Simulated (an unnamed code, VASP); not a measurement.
# ZnO: VASP beside the unnamed code

The input INCAR:

```
SYSTEM = ZnO
PREC = Accurate
ENCUT = 1340
EDIFF = 1E-6
ISMEAR = 0
SIGMA = 0.01
LREAL = .FALSE.
LASPH = .TRUE.
NELM = 120
ALGO = Normal
ISIF = 2
LWAVE = .FALSE.
LCHARG = .FALSE.
GGA = PE
NBANDS = 26
GGA_COMPAT = .FALSE.
```

The input KPOINTS:

```
regular mesh
0
G
  9 9 4
  0 0 0
```

POSCAR

```
ZnO
1.0
    3.2124436392      0.0000000000      0.0000000000
   -1.6062218196      2.7820577997      0.0000000000
    0.0000000000      0.0000000000      5.1858382946
Zn O
2 2
Direct
    0.3333333333      0.6666666667     -0.0020276137
    0.6666666667      0.3333333333      0.4979723863
    0.3333333333      0.6666666667      0.3770276137
    0.6666666667      0.3333333333      0.8770276137
```

Input for the unnamed code:

```yaml
crystal:
  lattice:
    - [3.2124436392, 0.0, 0.0]
    - [-1.6062218196, 2.7820577997, 0.0]
    - [0.0, 0.0, 5.1858382946]
  atoms:
    - { symbol: Zn, position: [0.3333333333, 0.6666666667, -0.0020276137] }
    - { symbol: Zn, position: [0.6666666667, 0.3333333333, 0.4979723863] }
    - { symbol: O, position: [0.3333333333, 0.6666666667, 0.3770276137] }
    - { symbol: O, position: [0.6666666667, 0.3333333333, 0.8770276137] }
kpoints:
  mp_grid: { grid: [9, 9, 4] }
hamiltonian:
  xc: pbe
scf:
  occupations: { method: fixed }
  n_extra_bands: 5
output:
  forces: true
  stress: true
  eigenvalues: true
```

Alike in both runs: task single point; functional PBE; k mesh 9 × 9 × 4; no spin polarisation.

```csv
,VASP,unnamed code
version,VASP 6.6.1,unnamed code
potentials or method,"VASP PAW PBE potentials, release 64 (Zn, O_h)","plane waves, PAW"
plane-wave cutoff (eV),1340,420
occupations,"gaussian, width 0.01 eV",fixed
valence electrons in the cell,36,36
```

```csv
,VASP,unnamed code,unnamed code less VASP
gap on the k mesh at the Fermi level (eV),0.82,0.83,+0.012
pressure (GPa),10.2,9.1,-1.03
"traceless stress, the component that is largest in VASP (GPa)",-0.07,-0.06,+0.013
```

Time and hardware:

|  | VASP | unnamed code |
| --- | --- | --- |
| wall time | not given | 1.8 s |
| run on | 1 core | 2 threads |
| processor | Intel Xeon 6975P-C (Granite Rapids) | Intel Xeon Platinum 8488C (Sapphire Rapids) |
| launch command | `mpirun -np 1 vasp_std > vasp.out` | `dft run input.yaml --threads 2 --pin off --max-ram 3686MiB --backend cpu --events-out ev --progress --plain --runs-dir out` |

Each run was timed once on a host shared with other jobs, which can slow it. A run may also have computed things that aren't shown. The unnamed code was a development build. These times show the scale of the cost.
